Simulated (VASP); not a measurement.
# Mo (P6/mmm) in VASP: notebook, part 3 of 3

VASP 6.6.1. Earlier steps stand in the parts before.

### Step 5. Single point, PBEsol (strain +0.050 along x and y, -0.025 along z)

INCAR reads:

```
ALGO = Normal
EDIFF = 1E-6
ENCUT = 520
GGA = PS
ISIF = 2
ISMEAR = 0
LASPH = T
LCHARG = F
LREAL = F
LWAVE = F
NBANDS = 13
NELM = 80
PREC = Accurate
SIGMA = 0.15
```

KPOINTS reads:

```
k-points
0
Gamma
  18 18 18
```

POSCAR reads:

```
Mo
1.0
    2.8722859171      0.0000000000      0.0000000000
   -1.4361429585      2.4874725711      0.0000000000
    0.0000000000      0.0000000000      2.4913011825
Mo
1
Direct
    0.0000000000      0.0000000000      0.5000000000
```

Potentials or basis: VASP PAW PBE potentials, release 64 (Mo_sv).

The run is started by

```bash
> cat potpaw_PBE.64/Mo_sv/POTCAR > POTCAR
> mpirun -np 1 vasp_std > vasp.out
```

OUTCAR:

```text
EDIFF = 1E-6
   ENCUT = 520
   GGA = PS
   ISIF = 2
   ISMEAR = 0
   LASPH = T
   LREAL = F
   NELM = 80
   PREC = Accurate

 ion  position               nearest neighbor table
   1  0.000  0.000  0.500-

  LATTYP: Found a hexagonal cell.
 ALAT       =     2.8722859171
 C/A-ratio  =     0.8673583530

  Lattice vectors:

 A1 = (   2.8722859171,   0.0000000000,   0.0000000000)
 A2 = (  -1.4361429585,   2.4874725711,   0.0000000000)
 A3 = (   0.0000000000,   0.0000000000,   2.4913011825)

Analysis of symmetry for initial positions (statically):
=====================================================================
 Subroutine PRICEL returns:
 Original cell was already a primitive cell.

 Routine SETGRP: Setting up the symmetry group for a
 hexagonal supercell.

 Subroutine GETGRP returns: Found 24 space group operations
 (whereof 24 operations were pure point group operations)
 out of a pool of 24 trial point group operations.

The static configuration has the point symmetry D_6h.

Analysis of symmetry for dynamics (positions and initial velocities):
=====================================================================
 Subroutine PRICEL returns:
 Original cell was already a primitive cell.

 Routine SETGRP: Setting up the symmetry group for a
 hexagonal supercell.

 Subroutine GETGRP returns: Found 24 space group operations
 (whereof 24 operations were pure point group operations)
 out of a pool of 24 trial point group operations.

The dynamic configuration has the point symmetry D_6h.

 Subroutine INISYM returns: Found 24 space group operations
 (whereof 24 operations are pure point group operations),
 and found     1 'primitive' translations

----------------------------------------------------------------------------------------

                                     Primitive cell

  volume of cell :      17.7997
[... 112 lines left out ...]
   GGA     = PS    functional components
   LHFCALC =     F    Hartree Fock is set to
   AEXX    =    0.0000 exact exchange contribution
   IVDW    =     0    specifies the selected vdW correction
   LEPSILON=     F    determine dielectric tensor
   LRPA    =     F    only Hartree local field effects (RPA)
 non-spin polarized calculation
 Gauss-broadening in eV      SIGMA  =   0.15
  energy-cutoff  :      520.00
  volume of cell :       17.80
 maximum number of plane-waves:       514
 NGX is ok and might be reduce to    24

 number of electron      14.0000001 magnetization

 Free energy of the ion-electron system (eV)
  ---------------------------------------------------
  ext. energy  EPLUGINS =         0.00000000
  ---------------------------------------------------
  free energy    TOTEN  =       -10.77949274 eV

  energy without entropy =      -10.76588663  energy(sigma->0) =      -10.77268969

 E-fermi :  10.2221     XC(G=0): -12.7153

 val. band max:       10.2214960986   @ k =   0.3333   0.0556   0.3333
 cond. band min:      10.2288692988   @ k =   0.2222  -0.0000   0.3889
 fundamental gap:      0.0073732002
 Fermi energy:        10.2221360559

 k-point     1 :       0.0000    0.0000    0.0000
  band No.  band energies     occupation
      1     -50.6089      2.00000
      2     -24.1672      2.00000
      3     -24.1672      2.00000
      4     -23.6414      2.00000
      5       3.8062      2.00000
      6       6.2385      2.00000
      7       9.4340      2.00000
      8       9.4340      2.00000
      9      14.3886      0.00000
     10      14.3886      0.00000
     11      22.7365      0.00000
     12      27.4505      0.00000
     13      29.1441      0.00000
[... 354 lines left out ...]
  band No.  band energies     occupation
      1     -50.4809      2.00000
      2     -25.0071      2.00000
      3     -24.4381      2.00000
      4     -23.5541      2.00000
      5       6.2901      2.00000
      6       6.9879      2.00000
      7      10.0017      1.96236
      8      12.3317      0.00000
      9      13.7490      0.00000
     10      14.3757      0.00000
     11      18.9245      0.00000
     12      21.7547      0.00000
     13      28.1273      0.00000

 [... further k-points ...]

------------------------ aborting loop because EDIFF is reached ----------------------------------------

  FORCE on cell =-STRESS in cart. coord.  units (eV):
  Direction    XX          YY          ZZ          XY          YZ          ZX
  --------------------------------------------------------------------------------------
  -------------------------------------------------------------------------------------
  Total       -2.0516297     -2.0516297     -1.1180248     -0.0000000     -0.0000000     -0.0000000
  in kB     -184.6704238   -184.6704238   -100.6351754     -0.0000000     -0.0000000     -0.0000000
  external PRESSURE =    -156.6586743 kB  Pullay stress =       0.0000000 kB

 VOLUME and BASIS-vectors are now :
 -----------------------------------------------------------------------------
  energy-cutoff  :      520.00
  volume of cell :       17.80
      direct lattice vectors                 reciprocal lattice vectors
     2.872285917  0.000000000  0.000000000     0.348154755  0.201007242  0.000000000
    -1.436142959  2.487472571  0.000000000     0.000000000  0.402014483  0.000000000
     0.000000000  0.000000000  2.491301182     0.000000000  0.000000000  0.401396671

 POSITION                                       TOTAL-FORCE (eV/Angst)
 -----------------------------------------------------------------------------------
      0.00000      0.00000      1.24565        -0.000000      0.000000      0.000000
 -----------------------------------------------------------------------------------
    total drift:                                0.000000      0.000000     -0.000000

  FREE ENERGIE OF THE ION-ELECTRON SYSTEM (eV)
  ---------------------------------------------------
  free  energy   TOTEN  =       -10.7794927448 eV

  energy  without entropy=      -10.7658866273  energy(sigma->0) =      -10.77268969
```

stdout:

```text
POSCAR found type information on POSCAR Mo
 POSCAR found :  1 types and       1 ions
 scaLAPACK will be used
 -----------------------------------------------------------------------------
|                                                                             |
|                                                                             |
|     You enforced a specific xc type in the INCAR file but a different       |
|     I HOPE YOU KNOW WHAT YOU ARE DOING!                                     |
|                                                                             |
 -----------------------------------------------------------------------------

 LDA part: xc-table for (Slater+PW92), standard interpolation
 POSCAR, INCAR and KPOINTS ok, starting setup
 FFT: planning ... GRIDC
 FFT: planning ... GRID_SOFT
 FFT: planning ... GRID
 WAVECAR not read
 entering main loop
```

It took 24 s on 1 thread of Intel Xeon Platinum 8559C (Emerald Rapids), shared host; peak memory 0.19 GiB.

What came out:

| Item | Value |
| --- | --- |
| Free energy | -10.7795 eV |
| Pressure | -15.7 GPa |
| Band gap on the k mesh | zero (bands 7 and 8 overlap by 1.47 eV) |

Stress tensor (GPa, compression positive):
```
-18.47   0.00   0.00
  0.00 -18.47   0.00
  0.00   0.00 -10.06
```

Levels at points of the mesh, in eV from the Fermi level:
| k point | band 4 | band 5 | band 6 | band 7 | band 8 | band 9 | band 10 | band 11 |
| --- | --- | --- | --- | --- | --- | --- | --- | --- |
| (0.00, 0.00, 0.00) | -33.86 | -6.42 | -3.98 | -0.79 | -0.79 | 4.17 | 4.17 | 12.51 |
| (0.50, 0.00, 0.00) | -33.78 | -4.33 | -3.24 | 0.68 | 1.99 | 3.63 | 3.70 | 8.63 |
| (0.00, 0.00, 0.50) | -34.18 | -2.94 | 0.13 | 0.13 | 0.25 | 0.25 | 0.69 | 10.90 |
| (0.50, 0.00, 0.50) | -34.37 | -4.82 | -2.46 | -0.89 | 4.11 | 5.99 | 6.62 | 6.84 |

Caveat: the cell differs from its parent crystal (strain +0.050 along x and y, -0.025 along z); the stress differs along the axes, from -18 to -10 GPa; the PAW data sets were made with another functional, which shifts forces and pressure a little.

### Step 6. Single point, PBEsol (strain +0.025 along x and y, +0.025 along z)

INCAR reads:

```
SYSTEM = Mo
  ALGO = Normal
  EDIFF = 1E-6
  ENCUT = 520
  GGA = PS
  ISIF = 2
  ISMEAR = 0
  LASPH = .True.
  LCHARG = .True.
  LELF = .True.
  LREAL = .False.
  LVHAR = .True.
  LWAVE = .False.
  NBANDS = 13
  NELM = 80
  PREC = Accurate
  SIGMA = 0.15
```

KPOINTS reads:

```
k-points
0
Gamma
  18 18 18
  0 0 0
```

POSCAR reads:

```
Mo
1.0
    2.8038981571      0.0000000000      0.0000000000
   -1.4019490786      2.4282470337      0.0000000000
    0.0000000000      0.0000000000      2.6190602175
Mo
1
Direct
    0.0000000000      0.0000000000      0.5000000000
```

Potentials or basis: VASP PAW PBE potentials, release 64 (Mo_sv).

The run is started by

```bash
> cat potpaw_PBE.64/Mo_sv/POTCAR > POTCAR
> mpirun -np 1 vasp_std > vasp.out
```

OUTCAR:

```text
SYSTEM = Mo
   EDIFF = 1E-6
   ENCUT = 520
   GGA = PS
   ISIF = 2
   ISMEAR = 0
   LASPH = .True.
   LREAL = .False.
   NELM = 80
   PREC = Accurate

 ion  position               nearest neighbor table
   1  0.000  0.000  0.500-

  LATTYP: Found a hexagonal cell.
 ALAT       =     2.8038981571
 C/A-ratio  =     0.9340782264

  Lattice vectors:

 A1 = (   2.8038981571,   0.0000000000,   0.0000000000)
 A2 = (  -1.4019490786,   2.4282470337,   0.0000000000)
 A3 = (   0.0000000000,   0.0000000000,   2.6190602175)

Analysis of symmetry for initial positions (statically):
=====================================================================
 Subroutine PRICEL returns:
 Original cell was already a primitive cell.

 Routine SETGRP: Setting up the symmetry group for a
 hexagonal supercell.

 Subroutine GETGRP returns: Found 24 space group operations
 (whereof 24 operations were pure point group operations)
 out of a pool of 24 trial point group operations.

The static configuration has the point symmetry D_6h.

Analysis of symmetry for dynamics (positions and initial velocities):
=====================================================================
 Subroutine PRICEL returns:
 Original cell was already a primitive cell.

 Routine SETGRP: Setting up the symmetry group for a
 hexagonal supercell.

 Subroutine GETGRP returns: Found 24 space group operations
 (whereof 24 operations were pure point group operations)
 out of a pool of 24 trial point group operations.

The dynamic configuration has the point symmetry D_6h.

 Subroutine INISYM returns: Found 24 space group operations
 (whereof 24 operations are pure point group operations),
 and found     1 'primitive' translations

----------------------------------------------------------------------------------------

                                     Primitive cell

  volume of cell :      17.8320

[... 107 lines left out ...]
  volume/ion in A,a.u.               =      17.83       120.34
  Fermi-wavevector in a.u.,A,eV,Ry     =   1.510256  2.853971 31.033175  2.280874
  Thomas-Fermi vector in A             =   2.620470
   LORBIT       =      0    0 simple, 1 ext, 2 COOP (PROOUT), +10 PAW based schemes
   GGA     = PS    functional components
   LHFCALC =     F    Hartree Fock is set to
   AEXX    =    0.0000 exact exchange contribution
   IVDW    =     0    specifies the selected vdW correction
   LEPSILON=     F    determine dielectric tensor
   LRPA    =     F    only Hartree local field effects (RPA)
 non-spin polarized calculation
 Gauss-broadening in eV      SIGMA  =   0.15
  energy-cutoff  :      520.00
  volume of cell :       17.83
 maximum number of plane-waves:       491
 NGX is ok and might be reduce to    24

 number of electron      14.0000001 magnetization

 Free energy of the ion-electron system (eV)
  ---------------------------------------------------
  ext. energy  EPLUGINS =         0.00000000
  ---------------------------------------------------
  free energy    TOTEN  =       -10.78652775 eV

  energy without entropy =      -10.77644730  energy(sigma->0) =      -10.78148752

 E-fermi :  10.3418     XC(G=0): -12.7130

 val. band max:       10.3381557358   @ k =   0.2778   0.1111   0.3333
 cond. band min:      10.3448854955   @ k =   0.1111   0.0556   0.1111
 fundamental gap:      0.0067297597
 Fermi energy:        10.3418130361

 k-point     1 :       0.0000    0.0000    0.0000
  band No.  band energies     occupation
      1     -50.5992      2.00000
      2     -24.0457      2.00000
      3     -24.0457      2.00000
      4     -24.0114      2.00000
      5       3.7733      2.00000
      6       6.4077      2.00000
      7       9.5584      2.00000
      8       9.5584      2.00000
      9      14.0426      0.00000
     10      14.0426      0.00000
     11      23.2835      0.00000
     12      25.4543      0.00000
     13      30.0206      0.00000
[... 354 lines left out ...]
  band No.  band energies     occupation
      1     -50.4310      2.00000
      2     -25.0754      2.00000
      3     -24.3775      2.00000
      4     -23.8893      2.00000
      5       6.2789      2.00000
      6       7.4080      2.00000
      7      10.3059      1.26530
      8      11.4132      0.00000
      9      13.2229      0.00000
     10      14.8315      0.00000
     11      19.6002      0.00000
     12      22.3290      0.00000
     13      27.3182      0.00000

 [... further k-points ...]
[... 5 lines left out ...]
  --------------------------------------------------------------------------------------
  -------------------------------------------------------------------------------------
  Total       -1.6537667     -1.6537667     -2.3008022      0.0000000     -0.0000000      0.0000000
  in kB     -148.5881709   -148.5881709   -206.7232312      0.0000000     -0.0000000      0.0000000
  external PRESSURE =    -167.9665243 kB  Pullay stress =       0.0000000 kB

 VOLUME and BASIS-vectors are now :
 -----------------------------------------------------------------------------
  energy-cutoff  :      520.00
  volume of cell :       17.83
      direct lattice vectors                 reciprocal lattice vectors
     2.803898157  0.000000000  0.000000000     0.356646334  0.205909857  0.000000000
    -1.401949079  2.428247034  0.000000000     0.000000000  0.411819714  0.000000000
     0.000000000  0.000000000  2.619060217     0.000000000  0.000000000  0.381816345

 POSITION                                       TOTAL-FORCE (eV/Angst)
 -----------------------------------------------------------------------------------
      0.00000      0.00000      1.30953         0.000000      0.000000      0.000000
 -----------------------------------------------------------------------------------
    total drift:                                0.000000     -0.000000     -0.000000

  FREE ENERGIE OF THE ION-ELECTRON SYSTEM (eV)
  ---------------------------------------------------
  free  energy   TOTEN  =       -10.7865277470 eV

  energy  without entropy=      -10.7764473006  energy(sigma->0) =      -10.78148752
```

Wall time 25 s (1 thread of Intel Xeon Platinum 8559C (Emerald Rapids), shared host); peak memory 0.19 GiB.

Results:

```
Free energy            : -10.7865 eV
Pressure               : -16.8 GPa
Band gap on the k mesh : zero (bands 7 and 8 overlap by 1.66 eV)
```

Caveat: the cell differs from its parent crystal (strain +0.025 along x and y, +0.025 along z); the stress differs along the axes, from -21 to -15 GPa; the PAW data sets were made with another functional, which shifts forces and pressure a little.

### Step 7. The runs side by side

```csv
cell,gap on the mesh (eV),pressure (GPa)
"a = 2.736, b = 2.736, c = 2.683 Å, angles 90.0, 90.0, 120.0°, 1 atom",none,-11.7
"a = 2.872, b = 2.872, c = 2.427 Å, angles 90.0, 90.0, 120.0°, 1 atom",none,-10.1
"a = 2.804, b = 2.804, c = 2.555 Å, angles 90.0, 90.0, 120.0°, 1 atom",none,-12.8
"a = 2.872, b = 2.872, c = 2.491 Å, angles 90.0, 90.0, 120.0°, 1 atom",none,-15.7
"a = 2.804, b = 2.804, c = 2.619 Å, angles 90.0, 90.0, 120.0°, 1 atom",none,-16.8
```

Alike in all rows: task single point; level PBEsol; potentials or basis VASP PAW PBE potentials, release 64 (Mo_sv); no spin polarisation; k mesh 18 × 18 × 18; cutoff (eV) 520; smearing gaussian 0.15 eV.

Caveats: the PAW data sets were made with another functional, which shifts forces and pressure a little; the stress differs along the axes, from -25 to -5 GPa (at least some runs); the stress differs along the axes, from -15 to 1 GPa (at least some runs); the cell stands under tension (at least some runs); the stress differs along the axes, from -18 to -10 GPa (at least some runs); the stress differs along the axes, from -21 to -15 GPa (at least some runs).

Absolute energies hang on the potentials; compare differences alone.
